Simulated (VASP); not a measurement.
A run of VASP 6.6.1 is set up as follows.

INCAR

```
SYSTEM = NiS
  ALGO = Normal
  EDIFF = 1E-7
  ENCUT = 520
  GGA = CA
  ISIF = 2
  ISMEAR = 0
  LASPH = .TRUE.
  LCHARG = .FALSE.
  LREAL = .FALSE.
  LWAVE = .FALSE.
  NBANDS = 24
  NELM = 100
  PREC = Accurate
  SIGMA = 0.1
```

The input KPOINTS:

```
k-points
0
G
  15 15 8
  0 0 0
```

The input POSCAR:

```
NiS
1.0
    3.3818378850      0.0000000000      0.0000000000
   -1.6909189425      2.9287575199      0.0000000000
    0.0000000000      0.0000000000      5.0039842192
Ni S
2 2
Direct
    0.0000000000      0.0000000000      0.0125000000
    0.0000000000      0.0000000000      0.5125000000
    0.3333333333      0.6666666667      0.2625000000
    0.6666666667      0.3333333333      0.7625000000
```

Potentials or basis: VASP PAW LDA potentials, release 64 (Ni, S).

Command:

```console
$ cat potpaw_LDA.64/Ni/POTCAR potpaw_LDA.64/S/POTCAR > POTCAR
$ mpirun -np 1 vasp_std > vasp.out
```

(1) Predict the band gap on the k mesh.

(2) Estimate the pressure.

## Answers

(1) zero (bands 16 and 17 overlap by 0.93 eV).

(2) 0.1 GPa.

Caveat: the run has no spin polarisation.

Cost: the LDA single point behind this (4 atoms in its input) took 4.9 min of wall time on one MPI rank of AMD EPYC 7R43 (Zen 3). The host was shared, so the time is rough.
